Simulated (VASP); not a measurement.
# Cs (Fd-3m) in VASP: electric field gradients with PBE

Aim: the electric field gradients of Cs with PBE.

All numbers are computed with VASP 6.6.1; they aren't measurements. Logs are shortened: lines on timing, memory, paths and dates and some standing lists are left out, and cuts for length are marked.

### Step 1. The cell of the first run

The structure is cubic, space group Fd-3m (No. 227). Conventional cell: a = 11.312 Å, b = 11.312 Å, c = 11.312 Å, α = 90.00°, β = 90.00°, γ = 90.00°.

This isn't the form of Cs at room conditions, which is bcc.

### Step 2. Electric field gradients, PBE (180.96 Å³/atom)

INCAR reads:

```
  ALGO = Normal
  EDIFF = 1E-8
  ENCUT = 520
  GGA = PE
  ISIF = 2
  ISMEAR = -1
  LASPH = T
  LCHARG = F
  LEFG = T
  LREAL = F
  LWAVE = F
  NBANDS = 16
  NELM = 60
  PREC = Accurate
  SIGMA = 0.05
```

KPOINTS reads:

```
k-points
0
Gamma
  11 11 11
```

POSCAR reads:

```
Cs
1.0
    0.0000000000      5.6562390331      5.6562390331
    5.6562390331      0.0000000000      5.6562390331
    5.6562390331      5.6562390331      0.0000000000
Cs
2
Direct
    0.0000000000      0.0000000000      0.0000000000
    0.2500000000      0.2500000000      0.2500000000
```

Potentials or basis: VASP PAW PBE potentials, release 64 (Cs_sv).

Started as:

```sh
> cat potpaw_PBE.64/Cs_sv/POTCAR > POTCAR
> mpirun -np 1 vasp_std > vasp.out
```

OUTCAR:

```text
EDIFF = 1E-8
   ENCUT = 520
   GGA = PE
   ISIF = 2
   ISMEAR = -1
   LASPH = T
   LREAL = F
   NELM = 60
   PREC = Accurate

 ion  position               nearest neighbor table
   1  0.000  0.000  0.000-
   2  0.250  0.250  0.250-

  LATTYP: Found a face centered cubic cell.
 ALAT       =    11.3124780662

  Lattice vectors:

 A1 = (   0.0000000000,   5.6562390331,   5.6562390331)
 A2 = (   5.6562390331,   0.0000000000,   5.6562390331)
 A3 = (   5.6562390331,   5.6562390331,   0.0000000000)

Analysis of symmetry for initial positions (statically):
=====================================================================
 Subroutine PRICEL returns:
 Original cell was already a primitive cell.

 Routine SETGRP: Setting up the symmetry group for a
 face centered cubic supercell.

 Subroutine GETGRP returns: Found 48 space group operations
 (whereof 24 operations were pure point group operations)
 out of a pool of 48 trial point group operations.

The static configuration has the point symmetry T_d .
 The point group associated with its full space group is O_h .

Analysis of symmetry for dynamics (positions and initial velocities):
=====================================================================
 Subroutine PRICEL returns:
 Original cell was already a primitive cell.

 Routine SETGRP: Setting up the symmetry group for a
 face centered cubic supercell.

 Subroutine GETGRP returns: Found 48 space group operations
 (whereof 24 operations were pure point group operations)
 out of a pool of 48 trial point group operations.

The dynamic configuration has the point symmetry T_d .
 The point group associated with its full space group is O_h .

 Subroutine INISYM returns: Found 48 space group operations
 (whereof 24 operations are pure point group operations),
 and found     1 'primitive' translations

----------------------------------------------------------------------------------------

                                     Primitive cell

  volume of cell :     361.9206

  direct lattice vectors                    reciprocal lattice vectors
     0.000000000  5.656239033  5.656239033    -0.088397961  0.088397961  0.088397961
     5.656239033  0.000000000  5.656239033     0.088397961 -0.088397961  0.088397961
     5.656239033  5.656239033  0.000000000     0.088397961  0.088397961 -0.088397961

  length of vectors
     7.999129953  7.999129953  7.999129953     0.153109761  0.153109761  0.153109761

  position of ions in fractional coordinates (direct lattice)
     0.000000000  0.000000000  0.000000000
     0.250000000  0.250000000  0.250000000

  ion indices of the primitive-cell ions
   primitive index   ion index
                 1           1
                 2           2

----------------------------------------------------------------------------------------

 KPOINTS: k-points

Automatic generation of k-mesh.
 Grid dimensions read from file:
 generate k-points for:   11   11   11

 Generating k-lattice:

  Cartesian coordinates                     Fractional coordinates (reciprocal lattice)
    -0.008036178  0.008036178  0.008036178     0.090909091  0.000000000  0.000000000
     0.008036178 -0.008036178  0.008036178     0.000000000  0.090909091  0.000000000
     0.008036178  0.008036178 -0.008036178     0.000000000  0.000000000  0.090909091

  Length of vectors
     0.013919069  0.013919069  0.013919069

  Shift w.r.t. Gamma in fractional coordinates (k-lattice)
     0.000000000  0.000000000  0.000000000

 Subroutine IBZKPT returns following result:
 ===========================================

 Found     56 irreducible k-points:

 Following reciprocal coordinates:
            Coordinates               Weight
  0.000000  0.000000  0.000000      1.000000
  0.090909  0.000000  0.000000      8.000000
  0.181818  0.000000  0.000000      8.000000
  0.272727  0.000000  0.000000      8.000000
  0.363636  0.000000  0.000000      8.000000
  0.454545  0.000000  0.000000      8.000000
[... 16 lines left out ...]
 -0.272727  0.181818  0.000000     24.000000
 -0.181818  0.181818  0.000000     12.000000
 [... further k-points ...]
   k-points           NKPTS =     56   k-points in BZ     NKDIM =     56   number of bands    NBANDS=     16
   number of dos      NEDOS =    301   number of ions     NIONS =      2
   total plane-waves  NPLWV = 216000
   dimension x,y,z NGX =    60 NGY =   60 NGZ =   60
   dimension x,y,z NGXF=   120 NGYF=  120 NGZF=  120
   ions per type =               2
   NGX,Y,Z   is equivalent  to a cutoff of  12.47, 12.47, 12.47 a.u.
   NGXF,Y,Z  is equivalent  to a cutoff of  24.94, 24.94, 24.94 a.u.
 SYSTEM =  unknown system
   PREC   = accura    normal or accurate (medium, high low for compatibility)
   ISTART =      0    job   : 0-new  1-cont  2-samecut
   ICHARG =      2    charge: 1-file 2-atom 10-const
   ISPIN  =      1    spin polarized calculation?
   LNONCOLLINEAR =      F non collinear calculations
   LSORBIT =      F    spin-orbit coupling
   LASPH  =      T    aspherical Exc in radial PAW
   ENCUT  =  520.0 eV  38.22 Ry    6.18 a.u.  14.87 14.87 14.87*2*pi/ulx,y,z
   NELM   =     60;   NELMIN=  2; NELMDL= -5     # of ELM steps
   EDIFF  = 0.1E-07   stopping-criterion for ELM
   LREAL  =      F    real-space projection
   EDIFFG = 0.1E-06   stopping-criterion for IOM
   NSW    =      0    number of steps for IOM
   IBRION =     -1    ionic relax: 0-MD 1-quasi-New 2-CG
   NFREE  =      0    steps in history (QN), initial steepest desc. (CG)
   ISIF   =      2    stress and relaxation
   ISYM   =      2    0-nonsym 1-usesym 2-fastsym
   POTIM  = 0.5000    time-step for ionic-motion
   TEBEG  =    0.0;   TEEND  =   0.0 temperature during run
   PSTRESS=    0.0 pullay stress
   NELECT =      18.0000    total number of electrons
   NUPDOWN=      -1.0000    fix difference up-down
   EMIN   =  10.00;   EMAX   =-10.00  energy-range for DOS
   EFERMI =   0.00;   METHOD = LEGACY
   ISMEAR =    -1;   SIGMA  =   0.05  broadening in eV -4-tet -1-fermi 0-gaus
   EFERMI_NEDOS =   21; number of points for ismear=-14 and -15
   IALGO  =     38    algorithm
   IMIX   =      4    mixing-type and parameters
     AMIX     =   0.40;   BMIX     =  1.00
     AMIX_MAG =   1.60;   BMIX_MAG =  1.00
  volume/ion in A,a.u.               =     180.96      1221.18
  Fermi-wavevector in a.u.,A,eV,Ry     =   0.602044  1.137697  4.931519  0.362456
  Thomas-Fermi vector in A             =   1.654504
   LORBIT       =      0    0 simple, 1 ext, 2 COOP (PROOUT), +10 PAW based schemes
   GGA     = PE    functional components
   LHFCALC =     F    Hartree Fock is set to
   AEXX    =    0.0000 exact exchange contribution
   IVDW    =     0    specifies the selected vdW correction
   LEPSILON=     F    determine dielectric tensor
   LRPA    =     F    only Hartree local field effects (RPA)
 non-spin polarized calculation
  energy-cutoff  :      520.00
  volume of cell :      361.92
 maximum number of plane-waves:      9765
   NGX = 29   NGY = 29   NGZ = 29

 number of electron      18.0000004 magnetization

 Free energy of the ion-electron system (eV)
  ---------------------------------------------------
  ext. energy  EPLUGINS =         0.00000000
  ---------------------------------------------------
  free energy    TOTEN  =        -1.20312174 eV

  energy without entropy =       -1.19024144  energy(sigma->0) =       -1.19668159

 E-fermi :  -0.3428     XC(G=0):  -4.2839

 val. band max:       -0.3461791325   @ k =  -0.4545   0.4545   0.0000
 cond. band min:      -0.3401609276   @ k =  -0.3636   0.4545   0.0909
 fundamental gap:      0.0060182049
 Fermi energy:        -0.3428133487

 k-point     1 :       0.0000    0.0000    0.0000
  band No.  band energies     occupation
      1     -24.6853      2.00000
      2     -24.6679      2.00000
      3     -11.5288      2.00000
      4     -11.5288      2.00000
      5     -11.5288      2.00000
      6     -11.4281      2.00000
[... 8 lines left out ...]
     15       1.3785      0.00000
     16       1.3785      0.00000
[... 419 lines left out ...]
 k-point    24 :      -0.1818    0.1818    0.0000
  band No.  band energies     occupation
      1     -24.6828      2.00000
      2     -24.6705      2.00000
      3     -11.5412      2.00000
      4     -11.5348      2.00000
      5     -11.5208      2.00000
      6     -11.4373      2.00000
[... 8 lines left out ...]
     15       1.2636      0.00000
     16       1.4455      0.00000

 [... further k-points ...]

------------------------ aborting loop because EDIFF is reached ----------------------------------------

  FORCE on cell =-STRESS in cart. coord.  units (eV):
  Direction    XX          YY          ZZ          XY          YZ          ZX
  --------------------------------------------------------------------------------------
  -------------------------------------------------------------------------------------
  Total        0.0629345      0.0629345      0.0629345      0.0000000      0.0000000      0.0000000
  in kB        0.2786032      0.2786032      0.2786032      0.0000000      0.0000000      0.0000000
  external PRESSURE =       0.2786032 kB  Pullay stress =       0.0000000 kB

 VOLUME and BASIS-vectors are now :
 -----------------------------------------------------------------------------
  energy-cutoff  :      520.00
  volume of cell :      361.92
      direct lattice vectors                 reciprocal lattice vectors
     0.000000000  5.656239033  5.656239033    -0.088397961  0.088397961  0.088397961
     5.656239033  0.000000000  5.656239033     0.088397961 -0.088397961  0.088397961
     5.656239033  5.656239033  0.000000000     0.088397961  0.088397961 -0.088397961

 POSITION                                       TOTAL-FORCE (eV/Angst)
 -----------------------------------------------------------------------------------
      0.00000      0.00000      0.00000        -0.000000     -0.000000     -0.000000
      2.82812      2.82812      2.82812         0.000000      0.000000      0.000000
 -----------------------------------------------------------------------------------
    total drift:                                0.000000     -0.000000     -0.000000

  FREE ENERGIE OF THE ION-ELECTRON SYSTEM (eV)
  ---------------------------------------------------
  free  energy   TOTEN  =        -1.2031217446 eV

  energy  without entropy=       -1.1902414354  energy(sigma->0) =       -1.19668159

 Electric field gradients (V/A^2)
---------------------------------------------------------------------
 ion       V_xx      V_yy      V_zz      V_xy      V_xz      V_yz
---------------------------------------------------------------------
   1       0.000    -0.000     0.000    -0.000    -0.000    -0.000
   2       0.000    -0.000     0.000    -0.000    -0.000    -0.000
---------------------------------------------------------------------

 Electric field gradients after diagonalization (V/A^2)
 (convention: |V_zz| > |V_xx| > |V_yy|)
----------------------------------------------------------------------
 ion       V_xx      V_yy      V_zz     asymmetry (V_yy - V_xx)/ V_zz
----------------------------------------------------------------------
   1       0.000     0.000    -0.001       0.000
   2       0.000     0.000    -0.001       0.000
----------------------------------------------------------------------

           NMR quadrupolar parameters

 Cq : quadrupolar parameter    Cq=e*Q*V_zz/h
 eta: asymmetry parameters     (V_yy - V_xx)/ V_zz
 Q  : nuclear electric quadrupole moment in mb (millibarn)
----------------------------------------------------------------------
 ion       Cq(MHz)       eta       Q (mb)
----------------------------------------------------------------------
   1      -0.000       0.000       1.000
   2      -0.000       0.000       1.000
----------------------------------------------------------------------
```

Wall time 11 min (1 thread of Intel Xeon 8259CL, shared host); peak memory 0.63 GiB.

What came out:

```yaml
Free_energy: -1.2031 eV
Pressure: 0.0 GPa
Largest_electric_field_gradient_by_atom: zero within the noise of the run
```

Levels at points of the mesh, in eV from the Fermi level:
```tsv
k point	band 5	band 6	band 7	band 8	band 9	band 10	band 11	band 12	band 13	band 14
(0.00, 0.00, 0.00)	-11.19	-11.09	-11.09	-11.09	-1.33	1.33	1.33	1.35	1.35	1.35
```

Caveat: spin-orbit coupling is left out, which moves the levels of the heavy elements.
